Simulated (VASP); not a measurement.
A run of VASP 6.6.1:

Contents of INCAR:

```
SYSTEM = HfBrCl
PREC = Accurate
ENCUT = 400
EDIFF = 1E-6
ISMEAR = 0
SIGMA = 0.1
LREAL = .False.
LASPH = .True.
NELM = 120
ALGO = Normal
ISIF = 2
LWAVE = .False.
LCHARG = .False.
LDIPOL = .True.
IDIPOL = 3
DIPOL = 0.5 0.5 0.500
GGA = PE
IVDW = 12
NBANDS = 19
GGA_COMPAT = .False.
NELMDL = -8
```

File KPOINTS:

```
Automatic mesh
0
Gamma
  15 15 1
  0 0 0
```

POSCAR

```
HfBrCl
1.0
    3.3247120443      0.0000000000      0.0000000000
   -1.6623560221      2.8792850906      0.0000000000
    0.0000000000      0.0000000000     32.0000000000
Hf Cl Br
1 1 1
Direct
    0.0000000000      0.0000000000      0.5017130460
    0.3333333333      0.6666666667      0.5577797574
    0.6666666667      0.3333333333      0.4405071966
```

Potentials or basis: VASP PAW PBE potentials, release 64 (Hf_pv, Cl, Br).

Run with:

```console
$ cat potpaw_PBE.64/Hf_pv/POTCAR potpaw_PBE.64/Cl/POTCAR potpaw_PBE.64/Br/POTCAR > POTCAR
$ mpirun -np 1 vasp_std > vasp.out
```

Hardware: 1 thread of Intel Xeon 8481C, on a shared host.

Estimate the wall time of this run.

Run time: 3.8 min on 1 thread of Intel Xeon 8481C, with other jobs on the host, peak memory 0.42 GiB. Counts: scf iterations 25, k points 27.
